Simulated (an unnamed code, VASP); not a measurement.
## Ca2Si3N3 in VASP and in the unnamed code

```
Ca Si N
1.0
     3.50641    2.02443    2.81689
    -3.50641    2.02443    2.81689
     0.00000   -4.04886    2.81689
Ca Si N
2 3 3
Cartesian
  0.0000 0.0000 6.9242
  0.0000 0.0000 1.5264
  -0.6777 -1.1739 4.2253
  1.3555 0.0000 4.2253
  -0.6777 1.1739 4.2253
  2.4294 0.1590 2.8169
  -1.3524 2.0244 2.8169
  -1.0770 -2.1834 2.8169
```

Change from the starting cell: species swapped into the Nb3V3Ir2 type (R32, No. 155).

Alike in both runs: task relaxation of cell and atoms; functional PBE; k mesh 6 × 6 × 6; occupations gaussian, width 0.1 eV; no spin polarisation.

|  | VASP | unnamed code |
| --- | --- | --- |
| version | VASP 6.6.1 | unnamed code |
| potentials or method | VASP PAW PBE potentials, release 64 (Ca_sv, Si, N) | scalar-relativistic, plane waves, PAW |
| plane-wave cutoff (eV) | 600 | 420 |
| valence electrons in the cell | 47 | 47 |

The unnamed code gave:

| Item | Value |
| --- | --- |
| gap on the k mesh at the Fermi level, each at its own relaxed structure (eV) | none |
| relaxed volume (Å³/atom) | 15.01 |
| relaxed length of the cell vector where the two differ most in proportion (Å) | 4.934 |

Task: Estimate VASP's values.

Result: gap on the k mesh at the Fermi level, each at its own relaxed structure (eV): none; relaxed volume (Å³/atom): 15.02; relaxed length of the cell vector where the two differ most in proportion (Å): 4.935.

A gap of «none» marks a metal or a gap that the smearing closes.

How long it took:

|  | VASP | unnamed code |
| --- | --- | --- |
| wall time | not given | 62 s |
| run on | 1 core | 1 thread |
| processor | virtual AMD Turin | Intel Xeon Platinum 8488C (Sapphire Rapids) |
| launch command | `mpirun -np 1 vasp_std > vasp.out` | `dft run input.yaml --threads 1 --pin off --max-ram 2560MiB --backend cpu --events-out ev --progress --plain --runs-dir out` |

Each time is that of a single run on a host shared with other jobs, which can slow it. The unnamed code's time covers its whole relaxation, of 6 steps. The unnamed code was a development build.
